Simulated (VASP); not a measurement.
# TiSi2: single point with PBE

Crystal: TiSi2.

```
Ti Si
1.0
    -1.48569    1.83278    4.20475
     1.48569   -1.83278    4.20475
     1.48569    1.83278   -4.20475
Ti Si
1 2
Direct
  0.00000 0.00000 0.00000
  0.32964 0.32964 0.00000
  0.67036 0.67036 0.00000
```

This cell differs from its parent crystal: strain +0.0750 x Voigt [0, 1, 0, 0, 0, 0].

- Program: VASP 6.6.1
- Task: single point
- Functional: PBE
- Potentials or basis: VASP PAW PBE potentials, release 64 (Ti_sv, Si)
- Cutoff: 520 eV
- k mesh: 22 × 22 × 22
- Occupations: gaussian, width 0.15 eV
- Spin: no spin polarisation

| Item | Value |
| --- | --- |
| Pressure | -8.5 GPa |
| Largest force | 0.271 eV/Å |
| Band gap on the k mesh | zero (bands 10 and 11 overlap by 2.46 eV) |

Forces on the atoms (eV/Å):
```
Ti   0.000  0.000  0.000
Si   0.000  0.000  0.271
Si   0.000  0.000 -0.271
```

Stress tensor (GPa, compression positive):
```
 -5.69   0.00   0.00
  0.00 -14.82   0.00
  0.00   0.00  -5.13
```

Levels at points of the mesh, in eV from the Fermi level:
| k point | band 7 | band 8 | band 9 | band 10 | band 11 | band 12 | band 13 | band 14 |
| --- | --- | --- | --- | --- | --- | --- | --- | --- |
| (0.00, 0.00, 0.00) | -3.93 | -2.62 | -0.54 | 1.03 | 1.12 | 2.19 | 2.20 | 3.60 |
| (0.50, 0.00, 0.00) | -4.20 | -3.53 | -0.59 | 1.10 | 1.90 | 2.04 | 3.23 | 4.15 |
| (0.00, 0.50, 0.00) | -3.30 | -3.06 | -1.27 | -0.32 | 0.75 | 2.09 | 3.09 | 3.51 |
| (0.50, 0.50, 0.00) | -4.86 | -4.76 | -2.72 | -0.94 | -0.64 | 2.38 | 2.75 | 3.06 |
| (0.50, 0.50, 0.50) | -2.04 | -1.43 | -0.29 | 0.25 | 2.05 | 2.24 | 2.73 | 3.06 |

It took 9.9 min on 1 thread of Intel(R) Xeon(R) 6975P-C (Granite Rapids) (shared host), peak memory 1.1 GiB.

Caveat: the cell differs from its parent crystal (strain +0.0750 x Voigt [0, 1, 0, 0, 0, 0]); the stress differs along the axes, from -15 to -5 GPa.
